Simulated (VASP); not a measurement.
Input of a VASP 6.6.1 run:

File POSCAR:

```
AlN
1.0
    0.0000000000      2.1839940000      2.1839940000
    2.1839940000      0.0000000000      2.1839940000
    2.1839940000      2.1839940000      0.0000000000
Al N
1 1
Direct
    0.0000000000      0.0000000000      0.0000000000
    0.7500000000      0.7500000000      0.7500000000
```

INCAR.step1

```
PREC = Accurate
ENCUT = 520
EDIFF = 1E-5
ISMEAR = 0
SIGMA = 0.01
LREAL = F
LASPH = T
NELM = 120
ALGO = Normal
ISIF = 2
LWAVE = T
LCHARG = F
GGA = PE
NBANDS = 11
GGA_COMPAT = F
```

The input INCAR.step2:

```
PREC = Accurate
ENCUT = 520
EDIFF = 1E-6
ISMEAR = 0
SIGMA = 0.01
LREAL = F
LASPH = T
NELM = 120
ALGO = Normal
ISIF = 2
LWAVE = F
LCHARG = F
GGA = PE
LHFCALC = T
AEXX = 0.05
HFSCREEN = 0.20786987370883472
PRECFOCK = Normal
ISTART = 1
NBANDS = 11
GGA_COMPAT = F
```

Contents of KPOINTS:

```
regular mesh
0
Gamma
  4 4 4
```

Potentials or basis: VASP PAW PBE potentials, release 64 (Al, N).

The run is started by

```console
$ cat potpaw_PBE.64/Al/POTCAR potpaw_PBE.64/N/POTCAR > POTCAR
$ cp INCAR.step1 INCAR
$ mpirun -np 1 vasp_std > vasp.out
$ cp INCAR.step2 INCAR
$ mpirun -np 1 vasp_std > vasp.out
```

Problem. What does it give for the pressure?

Solution. 3.6 GPa.

Problem. Estimate the band gap on the k mesh.

Solution. 3.54 eV (least direct gap 4.46 eV).

Caveat: the k points lie up to 0.62 Å⁻¹ apart; the PAW data sets were made with another functional, which shifts forces and pressure a little. A k mesh can miss the band edges.

Time and hardware: the VASP run behind this (2 atoms in its input) needed 62 s (wall time) on one MPI rank of Intel Xeon 8481C. The host was shared with other jobs.
